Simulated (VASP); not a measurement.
# Cr (Im-3m) in VASP: a series of runs

Runs on Cr. Level: PBE. Tasks: single point.

Program: VASP 6.6.1. These are calculated values, not measurements. Logs are shortened: lines on timing, memory, paths and dates and some standing lists are left out, and cuts for length are marked.

### 1 The cell of the first run

It takes space group Im-3m (No. 229, cubic). The conventional cell has a = 2.969 Å, b = 2.969 Å, c = 2.969 Å, α = 90.00°, β = 90.00°, γ = 90.00°. Within 3.4 Å of Cr (site symmetry m-3m) lie 14 Cr at 2.57 to 2.97 Å.

### 2 Single point, PBE

Input file INCAR:

```
ALGO = Normal
EDIFF = 1E-6
ENCUT = 520
GGA = PE
ISIF = 2
ISMEAR = -1
LASPH = T
LCHARG = F
LREAL = F
LWAVE = F
NBANDS = 19
NELM = 60
PREC = Accurate
SIGMA = 0.1
```

Input file KPOINTS:

```
k-points
0
Gamma
  11 11 11
```

Input file POSCAR:

```
Cr
1.0
    2.9688990000      0.0000000000      0.0000000000
    0.0000000000      2.9688990000      0.0000000000
    0.0000000000      0.0000000000      2.9688990000
Cr
2
Direct
    0.0000000000      0.0000000000      0.0000000000
    0.5000000000      0.5000000000      0.5000000000
```

Potentials or basis: VASP PAW PBE potentials, release 64 (Cr_pv).

Launch:

```bash
$ cat potpaw_PBE.64/Cr_pv/POTCAR > POTCAR
$ mpirun -np 1 vasp_std > vasp.out
```

OUTCAR:

```text
EDIFF = 1E-6
   ENCUT = 520
   GGA = PE
   ISIF = 2
   ISMEAR = -1
   LASPH = T
   LREAL = F
   NELM = 60
   PREC = Accurate

 ion  position               nearest neighbor table
   1  0.000  0.000  0.000-   2 2.57   2 2.57   2 2.57   2 2.57   2 2.57   2 2.57   2 2.57   2 2.57

   2  0.500  0.500  0.500-   1 2.57   1 2.57   1 2.57   1 2.57   1 2.57   1 2.57   1 2.57   1 2.57

  LATTYP: Found a simple cubic cell.
 ALAT       =     2.9688990000

  Lattice vectors:

 A1 = (   2.9688990000,   0.0000000000,   0.0000000000)
 A2 = (   0.0000000000,   2.9688990000,   0.0000000000)
 A3 = (   0.0000000000,   0.0000000000,   2.9688990000)

Analysis of symmetry for initial positions (statically):
=====================================================================
 Subroutine PRICEL returns following result:

  LATTYP: Found a body centered cubic cell.
 ALAT       =     2.9688990000

  Lattice vectors:

 A1 = (   1.4844495000,   1.4844495000,  -1.4844495000)
 A2 = (  -1.4844495000,   1.4844495000,   1.4844495000)
 A3 = (   1.4844495000,  -1.4844495000,   1.4844495000)

   2 primitive cells build up your supercell.

 Routine SETGRP: Setting up the symmetry group for a
 simple cubic supercell.

 Subroutine GETGRP returns: Found 48 space group operations
 (whereof 48 operations were pure point group operations)
 out of a pool of 48 trial point group operations.

The static configuration has the point symmetry O_h .

Analysis of symmetry for dynamics (positions and initial velocities):
=====================================================================
 Subroutine PRICEL returns following result:

  LATTYP: Found a body centered cubic cell.
 ALAT       =     2.9688990000

  Lattice vectors:

 A1 = (   1.4844495000,   1.4844495000,  -1.4844495000)
 A2 = (  -1.4844495000,   1.4844495000,   1.4844495000)
 A3 = (   1.4844495000,  -1.4844495000,   1.4844495000)

   2 primitive cells build up your supercell.

 Routine SETGRP: Setting up the symmetry group for a
 simple cubic supercell.

[... 85 lines left out ...]
   number of dos      NEDOS =    301   number of ions     NIONS =      2
   total plane-waves  NPLWV =  13824
   dimension x,y,z NGX =    24 NGY =   24 NGZ =   24
   dimension x,y,z NGXF=    48 NGYF=   48 NGZF=   48
   ions per type =               2
   NGX,Y,Z   is equivalent  to a cutoff of  13.44, 13.44, 13.44 a.u.
   NGXF,Y,Z  is equivalent  to a cutoff of  26.88, 26.88, 26.88 a.u.
 SYSTEM =  unknown system
   PREC   = accura    normal or accurate (medium, high low for compatibility)
   ISTART =      0    job   : 0-new  1-cont  2-samecut
   ICHARG =      2    charge: 1-file 2-atom 10-const
   ISPIN  =      1    spin polarized calculation?
   LNONCOLLINEAR =      F non collinear calculations
   LSORBIT =      F    spin-orbit coupling
   LASPH  =      T    aspherical Exc in radial PAW
   ENCUT  =  520.0 eV  38.22 Ry    6.18 a.u.   5.52  5.52  5.52*2*pi/ulx,y,z
   NELM   =     60;   NELMIN=  2; NELMDL= -5     # of ELM steps
   EDIFF  = 0.1E-05   stopping-criterion for ELM
   LREAL  =      F    real-space projection
   EDIFFG = 0.1E-04   stopping-criterion for IOM
   NSW    =      0    number of steps for IOM
   IBRION =     -1    ionic relax: 0-MD 1-quasi-New 2-CG
   NFREE  =      0    steps in history (QN), initial steepest desc. (CG)
   ISIF   =      2    stress and relaxation
   ISYM   =      2    0-nonsym 1-usesym 2-fastsym
   POTIM  = 0.5000    time-step for ionic-motion
   TEBEG  =    0.0;   TEEND  =   0.0 temperature during run
   PSTRESS=    0.0 pullay stress
   NELECT =      24.0000    total number of electrons
   NUPDOWN=      -1.0000    fix difference up-down
   EMIN   =  10.00;   EMAX   =-10.00  energy-range for DOS
   EFERMI =   0.00;   METHOD = LEGACY
   ISMEAR =    -1;   SIGMA  =   0.10  broadening in eV -4-tet -1-fermi 0-gaus
   EFERMI_NEDOS =   21; number of points for ismear=-14 and -15
   IALGO  =     38    algorithm
   IMIX   =      4    mixing-type and parameters
     AMIX     =   0.40;   BMIX     =  1.00
     AMIX_MAG =   1.60;   BMIX_MAG =  1.00
  volume/ion in A,a.u.               =      13.08        88.30
  Fermi-wavevector in a.u.,A,eV,Ry     =   1.590559  3.005721 34.421085  2.529878
  Thomas-Fermi vector in A             =   2.689235
   LORBIT       =      0    0 simple, 1 ext, 2 COOP (PROOUT), +10 PAW based schemes
   GGA     = PE    functional components
   LHFCALC =     F    Hartree Fock is set to
   AEXX    =    0.0000 exact exchange contribution
   IVDW    =     0    specifies the selected vdW correction
   LEPSILON=     F    determine dielectric tensor
   LRPA    =     F    only Hartree local field effects (RPA)
 non-spin polarized calculation
  energy-cutoff  :      520.00
  volume of cell :       26.17
 maximum number of plane-waves:       739
 NGX is ok and might be reduce to    24
   NGX = 11   NGY = 11   NGZ = 11

 number of electron      24.0000016 magnetization

 Free energy of the ion-electron system (eV)
  ---------------------------------------------------
  ext. energy  EPLUGINS =         0.00000000
  ---------------------------------------------------
  free energy    TOTEN  =       -18.78931769 eV

  energy without entropy =      -18.73305134  energy(sigma->0) =      -18.76118451

 E-fermi :   9.2756     XC(G=0): -12.9649

 val. band max:        9.2622395767   @ k =   0.1818   0.1818   0.0909
 cond. band min:       9.2961372014   @ k =   0.3636   0.0000   0.0000
 fundamental gap:      0.0338976247
 Fermi energy:         9.2755554921

 k-point     1 :       0.0000    0.0000    0.0000
  band No.  band energies     occupation
      1     -34.0106      2.00000
      2     -34.0105      2.00000
      3     -34.0105      2.00000
      4     -33.5818      2.00000
      5     -33.5818      2.00000
      6     -33.5818      2.00000
[... 505 lines left out ...]
      6     -33.6149      2.00000
[... 11 lines left out ...]
     18      14.8297      0.00000
     19      16.3453      0.00000

 [... further k-points ...]
[... 5 lines left out ...]
  --------------------------------------------------------------------------------------
  -------------------------------------------------------------------------------------
  Total       -4.0511378     -4.0511378     -4.0511378     -0.0000000      0.0000000     -0.0000000
  in kB     -248.0283533   -248.0283533   -248.0283533     -0.0000000      0.0000000     -0.0000000
  external PRESSURE =    -248.0283533 kB  Pullay stress =       0.0000000 kB

 VOLUME and BASIS-vectors are now :
 -----------------------------------------------------------------------------
  energy-cutoff  :      520.00
  volume of cell :       26.17
      direct lattice vectors                 reciprocal lattice vectors
     2.968899000  0.000000000  0.000000000     0.336825200  0.000000000  0.000000000
     0.000000000  2.968899000  0.000000000     0.000000000  0.336825200  0.000000000
     0.000000000  0.000000000  2.968899000     0.000000000  0.000000000  0.336825200

 POSITION                                       TOTAL-FORCE (eV/Angst)
 -----------------------------------------------------------------------------------
      0.00000      0.00000      0.00000        -0.000000     -0.000000     -0.000000
      1.48445      1.48445      1.48445         0.000000      0.000000      0.000000
 -----------------------------------------------------------------------------------
    total drift:                                0.000000      0.000000     -0.000000

  FREE ENERGIE OF THE ION-ELECTRON SYSTEM (eV)
  ---------------------------------------------------
  free  energy   TOTEN  =       -18.7893176871 eV

  energy  without entropy=      -18.7330513398  energy(sigma->0) =      -18.76118451
```

stdout:

```text
POSCAR found type information on POSCAR Cr
 POSCAR found :  1 types and       2 ions
 scaLAPACK will be used
 LDA part: xc-table for (Slater+PW92), standard interpolation
 POSCAR, INCAR and KPOINTS ok, starting setup
 FFT: planning ... GRIDC
 FFT: planning ... GRID_SOFT
 FFT: planning ... GRID
 WAVECAR not read
 entering main loop
```

It took 18 s on 1 thread of Intel Xeon 6975P-C, shared host; peak memory 0.15 GiB.

What came out:

```
Free energy            : -18.7893 eV
Pressure               : -24.8 GPa
Band gap on the k mesh : zero (band 12 reaches 9.88 eV, above the bottom of band 13 at 9.08 eV)
```

Levels at points of the mesh, in eV from the Fermi level:
```csv
k point,band 10,band 11,band 12,band 13,band 14,band 15
"(0.00, 0.00, 0.00)",-0.75,-0.75,-0.75,1.00,1.00,2.06
```

Caveat: the run has no spin polarisation.

### 3 Single point, PBE, collinear spin, ferromagnetic start

Input file INCAR:

```
ALGO = Normal
EDIFF = 1E-6
ENCUT = 520
GGA = PE
ISIF = 2
ISMEAR = -1
ISPIN = 2
LASPH = True
LCHARG = True
LELF = True
LMAXMIX = 4
LORBIT = 11
LREAL = False
LVHAR = True
LWAVE = False
MAGMOM = 3 3
NBANDS = 23
NELM = 150
PREC = Accurate
SIGMA = 0.1
```

KPOINTS is that of step 2.

POSCAR is that of step 2.

Potentials or basis: VASP PAW PBE potentials, release 64 (Cr_pv).

Launch:

```bash
$ cat potpaw_PBE.64/Cr_pv/POTCAR > POTCAR
$ mpirun -np 1 vasp_std > vasp.out
```

OUTCAR:

```text
EDIFF = 1E-6
   ENCUT = 520
   GGA = PE
   ISIF = 2
   ISMEAR = -1
   ISPIN = 2
   LASPH = True
   LORBIT = 11
   LREAL = False
   NELM = 150
   PREC = Accurate

 ion  position               nearest neighbor table
   1  0.000  0.000  0.000-   2 2.57   2 2.57   2 2.57   2 2.57   2 2.57   2 2.57   2 2.57   2 2.57

   2  0.500  0.500  0.500-   1 2.57   1 2.57   1 2.57   1 2.57   1 2.57   1 2.57   1 2.57   1 2.57

  LATTYP: Found a simple cubic cell.
 ALAT       =     2.9688990000

  Lattice vectors:

 A1 = (   2.9688990000,   0.0000000000,   0.0000000000)
 A2 = (   0.0000000000,   2.9688990000,   0.0000000000)
 A3 = (   0.0000000000,   0.0000000000,   2.9688990000)

Analysis of symmetry for initial positions (statically):
=====================================================================
 Subroutine PRICEL returns following result:

  LATTYP: Found a body centered cubic cell.
 ALAT       =     2.9688990000
[... 12 lines left out ...]
 Subroutine GETGRP returns: Found 48 space group operations
 (whereof 48 operations were pure point group operations)
 out of a pool of 48 trial point group operations.

The static configuration has the point symmetry O_h .

Analysis of symmetry for dynamics (positions and initial velocities):
=====================================================================
 Subroutine PRICEL returns following result:

  LATTYP: Found a body centered cubic cell.
 ALAT       =     2.9688990000
[... 12 lines left out ...]
 Subroutine GETGRP returns: Found 48 space group operations
 (whereof 48 operations were pure point group operations)
 out of a pool of 48 trial point group operations.

The dynamic configuration has the point symmetry O_h .

Analysis of structural, dynamic, and magnetic symmetry:
=====================================================================
 Subroutine PRICEL returns following result:

  LATTYP: Found a body centered cubic cell.
 ALAT       =     2.9688990000
[... 12 lines left out ...]
 Subroutine GETGRP returns: Found 48 space group operations
 (whereof 48 operations were pure point group operations)
 out of a pool of 48 trial point group operations.

The overall configuration has the point symmetry O_h .

 Subroutine INISYM returns: Found 48 space group operations
 (whereof 48 operations are pure point group operations),
 and found     2 'primitive' translations

----------------------------------------------------------------------------------------

                                     Primitive cell

  volume of cell :      13.0845

  direct lattice vectors                    reciprocal lattice vectors
     1.484449500  1.484449500 -1.484449500     0.336825200  0.336825200  0.000000000
    -1.484449500  1.484449500  1.484449500    -0.000000000  0.336825200  0.336825200
     1.484449500 -1.484449500  1.484449500     0.336825200  0.000000000  0.336825200

  length of vectors
     2.571141955  2.571141955  2.571141955     0.476342766  0.476342766  0.476342766

  position of ions in fractional coordinates (direct lattice)
     0.000000000  0.000000000  0.000000000

  ion indices of the primitive-cell ions
   primitive index   ion index
                 1           1

----------------------------------------------------------------------------------------

 KPOINTS: k-points
[... 57 lines left out ...]
   NGXF,Y,Z  is equivalent  to a cutoff of  26.88, 26.88, 26.88 a.u.
 SYSTEM =  unknown system
   PREC   = accura    normal or accurate (medium, high low for compatibility)
   ISTART =      0    job   : 0-new  1-cont  2-samecut
   ICHARG =      2    charge: 1-file 2-atom 10-const
   ISPIN  =      2    spin polarized calculation?
   LNONCOLLINEAR =      F non collinear calculations
   LSORBIT =      F    spin-orbit coupling
   LASPH  =      T    aspherical Exc in radial PAW
   ENCUT  =  520.0 eV  38.22 Ry    6.18 a.u.   5.52  5.52  5.52*2*pi/ulx,y,z
   NELM   =    150;   NELMIN=  2; NELMDL= -5     # of ELM steps
   EDIFF  = 0.1E-05   stopping-criterion for ELM
   LREAL  =      F    real-space projection
   EDIFFG = 0.1E-04   stopping-criterion for IOM
   NSW    =      0    number of steps for IOM
   IBRION =     -1    ionic relax: 0-MD 1-quasi-New 2-CG
   NFREE  =      0    steps in history (QN), initial steepest desc. (CG)
   ISIF   =      2    stress and relaxation
   ISYM   =      2    0-nonsym 1-usesym 2-fastsym
   POTIM  = 0.5000    time-step for ionic-motion
   TEBEG  =    0.0;   TEEND  =   0.0 temperature during run
   PSTRESS=    0.0 pullay stress
   NELECT =      24.0000    total number of electrons
   NUPDOWN=      -1.0000    fix difference up-down
   EMIN   =  10.00;   EMAX   =-10.00  energy-range for DOS
   EFERMI =   0.00;   METHOD = LEGACY
   ISMEAR =    -1;   SIGMA  =   0.10  broadening in eV -4-tet -1-fermi 0-gaus
   EFERMI_NEDOS =   21; number of points for ismear=-14 and -15
   IALGO  =     38    algorithm
   IMIX   =      4    mixing-type and parameters
     AMIX     =   0.40;   BMIX     =  1.00
     AMIX_MAG =   1.60;   BMIX_MAG =  1.00
  volume/ion in A,a.u.               =      13.08        88.30
  Fermi-wavevector in a.u.,A,eV,Ry     =   1.590559  3.005721 34.421085  2.529878
  Thomas-Fermi vector in A             =   2.689235
   LORBIT       =     11    0 simple, 1 ext, 2 COOP (PROOUT), +10 PAW based schemes
   GGA     = PE    functional components
   LHFCALC =     F    Hartree Fock is set to
   AEXX    =    0.0000 exact exchange contribution
   IVDW    =     0    specifies the selected vdW correction
   LEPSILON=     F    determine dielectric tensor
   LRPA    =     F    only Hartree local field effects (RPA)
 spin polarized calculation
  energy-cutoff  :      520.00
  volume of cell :       26.17
 maximum number of plane-waves:       739
 NGX is ok and might be reduce to    24
   NGX = 11   NGY = 11   NGZ = 11

 number of electron      24.0000016 magnetization       0.0001638

 number of electron      24.0000016 magnetization      -0.0000149

 Free energy of the ion-electron system (eV)
  ---------------------------------------------------
  ext. energy  EPLUGINS =         0.00000000
  ---------------------------------------------------
  free energy    TOTEN  =       -18.78931805 eV

  energy without entropy =      -18.73305142  energy(sigma->0) =      -18.76118473

 E-fermi :   9.2755     XC(G=0): -12.9649

 val. band max:        9.2622286987   @ k =   0.1818   0.1818   0.0909
 cond. band min:       9.2961232720   @ k =   0.3636   0.0000   0.0000
 fundamental gap:      0.0338945733
 Fermi energy:         9.2755430932

 spin component 1

 k-point     1 :       0.0000    0.0000    0.0000
  band No.  band energies     occupation
      1     -34.0106      1.00000
      2     -34.0106      1.00000
      3     -34.0106      1.00000
      4     -33.5818      1.00000
      5     -33.5818      1.00000
      6     -33.5818      1.00000
[... 613 lines left out ...]
     22      20.7897      0.00000
     23      26.4863      0.00000

 [... further k-points ...]

 spin component 2

 k-point     1 :       0.0000    0.0000    0.0000
  band No.  band energies     occupation
      1     -34.0106      1.00000
      2     -34.0106      1.00000
      3     -34.0106      1.00000
      4     -33.5819      1.00000
      5     -33.5819      1.00000
      6     -33.5819      1.00000
[... 613 lines left out ...]
     22      20.7897      0.00000
     23      26.4863      0.00000

 [... further k-points ...]
[... 5 lines left out ...]
  --------------------------------------------------------------------------------------
  -------------------------------------------------------------------------------------
  Total       -4.0499570     -4.0499570     -4.0499570     -0.0000000      0.0000000      0.0000000
  in kB     -247.9560560   -247.9560560   -247.9560560     -0.0000000      0.0000000      0.0000000
  external PRESSURE =    -247.9560560 kB  Pullay stress =       0.0000000 kB

 VOLUME and BASIS-vectors are now :
 -----------------------------------------------------------------------------
  energy-cutoff  :      520.00
  volume of cell :       26.17
      direct lattice vectors                 reciprocal lattice vectors
     2.968899000  0.000000000  0.000000000     0.336825200  0.000000000  0.000000000
     0.000000000  2.968899000  0.000000000     0.000000000  0.336825200  0.000000000
     0.000000000  0.000000000  2.968899000     0.000000000  0.000000000  0.336825200

 POSITION                                       TOTAL-FORCE (eV/Angst)
 -----------------------------------------------------------------------------------
      0.00000      0.00000      0.00000        -0.000000     -0.000000     -0.000000
      1.48445      1.48445      1.48445         0.000000      0.000000      0.000000
 -----------------------------------------------------------------------------------
    total drift:                                0.000000      0.000000     -0.000000

  FREE ENERGIE OF THE ION-ELECTRON SYSTEM (eV)
  ---------------------------------------------------
  free  energy   TOTEN  =       -18.7893180491 eV

  energy  without entropy=      -18.7330514188  energy(sigma->0) =      -18.76118473

 total charge

# of ion       s       p       d       tot
------------------------------------------
    1        0.397   6.330   4.086  10.814
    2        0.397   6.330   4.086  10.814
--------------------------------------------------
tot          0.794  12.661   8.173  21.627

 magnetization (x)

# of ion       s       p       d       tot
------------------------------------------
    1       -0.000  -0.000  -0.000  -0.000
    2       -0.000  -0.000  -0.000  -0.000
--------------------------------------------------
tot         -0.000  -0.000  -0.000  -0.000
```

Wall time 48 s (1 thread of Intel Xeon 6975P-C, shared host); peak memory 0.17 GiB.

What came out:

```
Free energy                                           : -18.7893 eV
Pressure                                              : -24.8 GPa
Band gap on the k mesh                                : zero (filled and empty bands overlap)
Net moment                                            : 0.00 μB per cell
Valence electrons inside the program's atomic spheres : Cr 10.81
```

Caveat: the starting moments collapsed, and a magnetic state may lie lower.

(Continued in part 2 of 2.)
